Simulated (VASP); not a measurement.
# Ir (P6_3/mmc) in VASP: a series of runs

The runs below take Ir through single point, with r2SCAN.

Everything below comes from runs of VASP 6.6.1. Logs are shortened: lines on timing, memory, paths and dates and some standing lists are left out, and cuts for length are marked.

**1. The cell of the first run**

Symmetry: P6_3/mmc, No. 194, hexagonal system. The conventional cell has a = 2.691 Å, b = 2.691 Å, c = 4.328 Å, α = 90.00°, β = 90.00°, γ = 120.00°. Within 3.5 Å of Ir (site symmetry -6m2) lie 12 Ir at 2.66 to 2.69 Å.

This isn't the form of Ir at room conditions, which is fcc.

**2. Single point, r2SCAN**

POSCAR

```
Ir
1.0
    2.6906838245      0.0000000000      0.0000000000
   -1.3453419122      2.3302005455      0.0000000000
    0.0000000000      0.0000000000      4.3277730178
Ir
2
Direct
    0.6666666667      0.3333333333      0.7500000000
    0.3333333333      0.6666666667      0.2500000000
```

INCAR.step1

```
SYSTEM = Ir
ALGO = Normal
EDIFF = 1E-5
ENCUT = 620
GGA = PE
GGA_COMPAT = .False.
ISMEAR = 0
LASPH = .True.
LCHARG = .False.
LREAL = .False.
LWAVE = .True.
NBANDS = 24
NELM = 120
PREC = Accurate
SIGMA = 0.1
```

INCAR.step2

```
SYSTEM = Ir
ALGO = Normal
EDIFF = 1E-6
ENCUT = 620
GGA_COMPAT = .False.
ISIF = 2
ISMEAR = 0
ISTART = 1
LASPH = .True.
LCHARG = .False.
LMIXTAU = .True.
LREAL = .False.
LWAVE = .False.
METAGGA = R2SCAN
NBANDS = 24
NELM = 120
PREC = Accurate
SIGMA = 0.1
```

KPOINTS

```
k-points
0
Gamma
  6 6 4
  0 0 0
```

Potentials or basis: VASP PAW PBE potentials, release 64 (Ir_sv_GW).

On the command line:

```console
cat potpaw_PBE.64/Ir_sv_GW/POTCAR > POTCAR
cp INCAR.step1 INCAR
mpirun -np 1 vasp_std > vasp.out
cp INCAR.step2 INCAR
mpirun -np 1 vasp_std > vasp.out
```

OUTCAR:

```text
SYSTEM = Ir
   EDIFF = 1E-6
   ENCUT = 620
   ISIF = 2
   ISMEAR = 0
   ISTART = 1
   LASPH = .True.
   LREAL = .False.
   METAGGA = R2SCAN
   NELM = 120
   PREC = Accurate

 ion  position               nearest neighbor table
   1  0.667  0.333  0.750-   2 2.66   2 2.66   2 2.66   2 2.66   2 2.66   2 2.66
   2  0.333  0.667  0.250-   1 2.66   1 2.66   1 2.66   1 2.66   1 2.66   1 2.66

  LATTYP: Found a hexagonal cell.
 ALAT       =     2.6906838245
 C/A-ratio  =     1.6084286747

  Lattice vectors:

 A1 = (   2.6906838245,   0.0000000000,   0.0000000000)
 A2 = (  -1.3453419122,   2.3302005455,   0.0000000000)
 A3 = (   0.0000000000,   0.0000000000,   4.3277730178)

Analysis of symmetry for initial positions (statically):
=====================================================================
 Subroutine PRICEL returns:
 Original cell was already a primitive cell.

 Routine SETGRP: Setting up the symmetry group for a
 hexagonal supercell.

 Subroutine GETGRP returns: Found 24 space group operations
 (whereof 12 operations were pure point group operations)
 out of a pool of 24 trial point group operations.

The static configuration has the point symmetry D_3d.
 The point group associated with its full space group is D_6h.

Analysis of symmetry for dynamics (positions and initial velocities):
=====================================================================
 Subroutine PRICEL returns:
 Original cell was already a primitive cell.

 Routine SETGRP: Setting up the symmetry group for a
 hexagonal supercell.

 Subroutine GETGRP returns: Found 24 space group operations
 (whereof 12 operations were pure point group operations)
 out of a pool of 24 trial point group operations.

The dynamic configuration has the point symmetry D_3d.
 The point group associated with its full space group is D_6h.

 Subroutine INISYM returns: Found 24 space group operations
 (whereof 12 operations are pure point group operations),
 and found     1 'primitive' translations

----------------------------------------------------------------------------------------

                                     Primitive cell

  volume of cell :      27.1344

  direct lattice vectors                    reciprocal lattice vectors
     2.690683825  0.000000000  0.000000000     0.371652734  0.214573806  0.000000000
    -1.345341912  2.330200545  0.000000000     0.000000000  0.429147612  0.000000000
     0.000000000  0.000000000  4.327773018     0.000000000  0.000000000  0.231065723

  length of vectors
     2.690683825  2.690683824  4.327773018     0.429147612  0.429147612  0.231065723

  position of ions in fractional coordinates (direct lattice)
     0.666666667  0.333333333  0.750000000
     0.333333333  0.666666667  0.250000000

  ion indices of the primitive-cell ions
   primitive index   ion index
                 1           1
                 2           2

----------------------------------------------------------------------------------------

 KPOINTS: k-points

Automatic generation of k-mesh.
 Grid dimensions read from file:
 generate k-points for:    6    6    4

 Generating k-lattice:

  Cartesian coordinates                     Fractional coordinates (reciprocal lattice)
     0.061942122  0.035762301  0.000000000     0.166666667  0.000000000  0.000000000
     0.000000000  0.071524602  0.000000000     0.000000000  0.166666667  0.000000000
     0.000000000  0.000000000  0.057766431     0.000000000  0.000000000  0.250000000

  Length of vectors
     0.071524602  0.071524602  0.057766431

  Shift w.r.t. Gamma in fractional coordinates (k-lattice)
     0.000000000  0.000000000  0.000000000

 Subroutine IBZKPT returns following result:
 ===========================================

 Found     21 irreducible k-points:

 Following reciprocal coordinates:
            Coordinates               Weight
  0.000000  0.000000  0.000000      1.000000
  0.166667  0.000000  0.000000      6.000000
  0.333333  0.000000  0.000000      6.000000
  0.500000  0.000000  0.000000      3.000000
  0.166667  0.166667  0.000000      6.000000
  0.333333  0.166667  0.000000     12.000000
[... 13 lines left out ...]
  0.333333  0.166667  0.500000     12.000000
  0.333333  0.333333  0.500000      2.000000
   k-points           NKPTS =     21   k-points in BZ     NKDIM =     21   number of bands    NBANDS=     24
   number of dos      NEDOS =    301   number of ions     NIONS =      2
   total plane-waves  NPLWV =  20736
   dimension x,y,z NGX =    24 NGY =   24 NGZ =   36
   dimension x,y,z NGXF=    48 NGYF=   48 NGZF=   72
   ions per type =               2
   NGX,Y,Z   is equivalent  to a cutoff of  14.83, 14.83, 13.83 a.u.
   NGXF,Y,Z  is equivalent  to a cutoff of  29.66, 29.66, 27.66 a.u.
 SYSTEM =  Ir
   PREC   = accura    normal or accurate (medium, high low for compatibility)
   ISTART =      1    job   : 0-new  1-cont  2-samecut
   ICHARG =      0    charge: 1-file 2-atom 10-const
   ISPIN  =      1    spin polarized calculation?
   LNONCOLLINEAR =      F non collinear calculations
   LSORBIT =      F    spin-orbit coupling
   LASPH  =      T    aspherical Exc in radial PAW
   ENCUT  =  620.0 eV  45.57 Ry    6.75 a.u.   5.46  5.46  8.79*2*pi/ulx,y,z
   NELM   =    120;   NELMIN=  2; NELMDL=  0     # of ELM steps
   EDIFF  = 0.1E-05   stopping-criterion for ELM
   LREAL  =      F    real-space projection
   EDIFFG = 0.1E-04   stopping-criterion for IOM
   NSW    =      0    number of steps for IOM
   IBRION =     -1    ionic relax: 0-MD 1-quasi-New 2-CG
   NFREE  =      0    steps in history (QN), initial steepest desc. (CG)
   ISIF   =      2    stress and relaxation
   ISYM   =      2    0-nonsym 1-usesym 2-fastsym
   POTIM  = 0.5000    time-step for ionic-motion
   TEBEG  =    0.0;   TEEND  =   0.0 temperature during run
   PSTRESS=    0.0 pullay stress
   NELECT =      34.0000    total number of electrons
   NUPDOWN=      -1.0000    fix difference up-down
   EMIN   =  10.00;   EMAX   =-10.00  energy-range for DOS
   EFERMI =   0.00;   METHOD = LEGACY
   ISMEAR =     0;   SIGMA  =   0.10  broadening in eV -4-tet -1-fermi 0-gaus
   EFERMI_NEDOS =   21; number of points for ismear=-14 and -15
   IALGO  =     38    algorithm
   IMIX   =      4    mixing-type and parameters
     AMIX     =   0.40;   BMIX     =  1.00
     AMIX_MAG =   1.60;   BMIX_MAG =  1.00
  volume/ion in A,a.u.               =      13.57        91.56
  Fermi-wavevector in a.u.,A,eV,Ry     =   1.764931  3.335235 42.381881  3.114980
  Thomas-Fermi vector in A             =   2.832812
   LORBIT       =      0    0 simple, 1 ext, 2 COOP (PROOUT), +10 PAW based schemes
   METAGGA = R2SCAN    functional components
   LHFCALC =     F    Hartree Fock is set to
   AEXX    =    0.0000 exact exchange contribution
   IVDW    =     0    specifies the selected vdW correction
   LEPSILON=     F    determine dielectric tensor
   LRPA    =     F    only Hartree local field effects (RPA)
 non-spin polarized calculation
 Gauss-broadening in eV      SIGMA  =   0.10
  energy-cutoff  :      620.00
  volume of cell :       27.13
 maximum number of plane-waves:       966
 NGX is ok and might be reduce to    24
   NGX = 11   NGY = 11   NGZ = 17

 number of electron      34.0000000 magnetization

 Free energy of the ion-electron system (eV)
  ---------------------------------------------------
  ext. energy  EPLUGINS =         0.00000000
  ---------------------------------------------------
  free energy    TOTEN  =      -105.54089565 eV

  energy without entropy =     -105.53245252  energy(sigma->0) =     -105.53667408

 E-fermi :  13.4309     XC(G=0): -16.2229

 val. band max:       13.3856441794   @ k =   0.5000   0.0000   0.2500
 cond. band min:      13.5821202587   @ k =   0.1667   0.0000   0.5000
 fundamental gap:      0.1964760793
 Fermi energy:        13.4308865794

 k-point     1 :       0.0000    0.0000    0.0000
  band No.  band energies     occupation
      1     -81.6873      2.00000
      2     -81.5896      2.00000
      3     -38.4785      2.00000
      4     -37.5625      2.00000
      5     -37.5625      2.00000
      6     -37.4615      2.00000
[... 16 lines left out ...]
     23      30.0921      0.00000
     24      31.3066      0.00000

 k-point     2 :       0.1667    0.0000    0.0000
  band No.  band energies     occupation
      1     -81.6673      2.00000
      2     -81.5816      2.00000
      3     -38.3962      2.00000
      4     -37.7421      2.00000
      5     -37.6202      2.00000
      6     -37.5983      2.00000
[... 16 lines left out ...]
     23      31.0589      0.00000
     24      32.2338      0.00000

 k-point     3 :       0.3333    0.0000    0.0000
  band No.  band energies     occupation
      1     -81.6243      2.00000
      2     -81.5684      2.00000
      3     -38.1953      2.00000
      4     -38.1001      2.00000
      5     -37.9499      2.00000
      6     -37.7290      2.00000
[... 16 lines left out ...]
     23      28.1789      0.00000
     24      28.5806      0.00000

 k-point     4 :       0.5000    0.0000    0.0000
  band No.  band energies     occupation
      1     -81.5979      2.00000
      2     -81.5661      2.00000
      3     -38.2776      2.00000
      4     -38.1175      2.00000
      5     -38.0458      2.00000
      6     -37.7813      2.00000
[... 16 lines left out ...]
     23      25.5509      0.00000
     24      25.8907      0.00000

 k-point     5 :       0.1667    0.1667    0.0000
  band No.  band energies     occupation
      1     -81.6358      2.00000
      2     -81.5711      2.00000
      3     -38.2527      2.00000
      4     -37.9368      2.00000
      5     -37.9114      2.00000
      6     -37.6794      2.00000
[... 370 lines left out ...]
 k-point    19 :       0.1667    0.1667    0.5000
  band No.  band energies     occupation
      1     -81.6034      2.00000
      2     -81.6034      2.00000
      3     -38.1305      2.00000
      4     -38.1305      2.00000
      5     -37.7176      2.00000
      6     -37.7176      2.00000
[... 16 lines left out ...]
     23      30.5459      0.00000
     24      30.5459      0.00000

 k-point    20 :       0.3333    0.1667    0.5000
  band No.  band energies     occupation
      1     -81.5823      2.00000
      2     -81.5823      2.00000
      3     -38.2806      2.00000
      4     -38.2806      2.00000
      5     -37.8252      2.00000
      6     -37.8252      2.00000
[... 16 lines left out ...]
     23      28.2499      0.00000
     24      28.2499      0.00000

 k-point    21 :       0.3333    0.3333    0.5000
  band No.  band energies     occupation
      1     -81.5751      2.00000
      2     -81.5751      2.00000
      3     -38.2281      2.00000
      4     -38.2281      2.00000
      5     -37.9854      2.00000
      6     -37.9854      2.00000
[... 16 lines left out ...]
     23      24.4080      0.00000
     24      24.4080      0.00000

------------------------ aborting loop because EDIFF is reached ----------------------------------------

  FORCE on cell =-STRESS in cart. coord.  units (eV):
  Direction    XX          YY          ZZ          XY          YZ          ZX
  --------------------------------------------------------------------------------------
  -------------------------------------------------------------------------------------
  Total        3.5749300      3.5749300      3.1084421      0.0000000     -0.0000000     -0.0000000
  in kB      211.0851495    211.0851494    183.5409251      0.0000000     -0.0000000     -0.0000000
  external PRESSURE =     201.9037413 kB  Pullay stress =       0.0000000 kB

 VOLUME and BASIS-vectors are now :
 -----------------------------------------------------------------------------
  energy-cutoff  :      620.00
  volume of cell :       27.13
      direct lattice vectors                 reciprocal lattice vectors
     2.690683825  0.000000000  0.000000000     0.371652734  0.214573806  0.000000000
    -1.345341912  2.330200545  0.000000000     0.000000000  0.429147612  0.000000000
     0.000000000  0.000000000  4.327773018     0.000000000  0.000000000  0.231065723

 POSITION                                       TOTAL-FORCE (eV/Angst)
 -----------------------------------------------------------------------------------
      1.34534      0.77673      3.24583         0.000000      0.000000      0.000000
     -0.00000      1.55347      1.08194        -0.000000     -0.000000      0.000000
 -----------------------------------------------------------------------------------
    total drift:                                0.000000     -0.000000      0.000000

  FREE ENERGIE OF THE ION-ELECTRON SYSTEM (eV)
  ---------------------------------------------------
  free  energy   TOTEN  =      -105.5408956530 eV

  energy  without entropy=     -105.5324525164  energy(sigma->0) =     -105.53667408
```

It took 73 s on 1 thread of Intel Xeon 6975P-C (Granite Rapids), shared host; peak memory 0.18 GiB.

Results:

```yaml
Free_energy: -105.5409 eV
Pressure: 20.2 GPa
Band_gap_on_the_k_mesh: zero (bands 17 and 18 overlap by 3.73 eV)
```

Stress tensor (GPa, compression positive):
```
21.11  0.00  0.00
 0.00 21.11  0.00
 0.00  0.00 18.35
```

Caveat: the k points lie up to 0.45 Å⁻¹ apart, too coarse for converged energies and pressures of a metal; the PAW data sets were made with another functional, which shifts forces and pressure a little; spin-orbit coupling is left out, which moves the levels of the heavy elements.

**3. Single point, r2SCAN**

This run uses another cell than the first one, of 14.26 Å³/atom.

POSCAR

```
Ir
1.0
    2.7232864410      0.0000000000      0.0000000000
   -1.3616432205      2.3584352397      0.0000000000
    0.0000000000      0.0000000000      4.4408142777
Ir
2
Direct
    0.6666666667      0.3333333333      0.7500000000
    0.3333333333      0.6666666667      0.2500000000
```

INCAR.step1

```
PREC = Accurate ; ENCUT = 620
ISMEAR = 0 ; SIGMA = 0.1
LREAL = F ; LASPH = T
NELM = 120 ; NBANDS = 24
GGA = PE ; ALGO = Normal
EDIFF = 1E-5 ; LWAVE = T
LCHARG = F ; GGA_COMPAT = F
```

INCAR.step2

```
PREC = Accurate ; ENCUT = 620
EDIFF = 1E-6 ; ISMEAR = 0
SIGMA = 0.1 ; LREAL = F
LASPH = T ; NELM = 120
ALGO = Normal ; ISIF = 2
LWAVE = F ; LCHARG = F
METAGGA = R2SCAN ; LMIXTAU = T
NBANDS = 24 ; ISTART = 1
GGA_COMPAT = F
```

KPOINTS

```
Automatic mesh
0
Gamma
  12 12 6
```

Potentials or basis: VASP PAW PBE potentials, release 64 (Ir_sv_GW).

On the command line:

```console
cat potpaw_PBE.64/Ir_sv_GW/POTCAR > POTCAR
cp INCAR.step1 INCAR
mpirun -np 1 vasp_std > vasp.out
cp INCAR.step2 INCAR
mpirun -np 1 vasp_std > vasp.out
```

Run time: 3.8 min. Hardware: 1 thread of AMD EPYC 7R13 (Zen 3), shared host; peak memory 0.18 GiB.

Results (log left out):

| Quantity | Value |
| --- | --- |
| Free energy | -105.6508 eV |
| Pressure | -0.9 GPa |
| Band gap on the k mesh | zero (bands 17 and 18 overlap by 3.46 eV) |

Stress tensor (GPa, compression positive):
```
-1.17  0.00  0.00
 0.00 -1.17  0.00
 0.00  0.00 -0.48
```

Levels at points of the mesh, in eV from the Fermi level:
| k point | band 14 | band 15 | band 16 | band 17 | band 18 | band 19 | band 20 | band 21 |
| --- | --- | --- | --- | --- | --- | --- | --- | --- |
| (0.00, 0.00, 0.00) | -3.30 | -3.30 | -2.43 | -2.43 | -0.83 | 0.27 | 0.27 | 7.33 |
| (0.50, 0.00, 0.00) | -3.49 | -3.10 | 0.76 | 0.96 | 1.18 | 3.09 | 4.62 | 8.56 |
| (0.00, 0.00, 0.50) | -4.07 | -4.07 | -4.07 | -0.50 | -0.50 | -0.50 | -0.50 | 13.85 |
| (0.50, 0.00, 0.50) | -2.19 | -0.97 | -0.97 | 1.01 | 1.01 | 2.10 | 2.10 | 8.06 |

Caveat: the PAW data sets were made with another functional, which shifts forces and pressure a little; spin-orbit coupling is left out, which moves the levels of the heavy elements.

The gap in the log of VASP goes by the Fermi energy; the results here count the filled bands.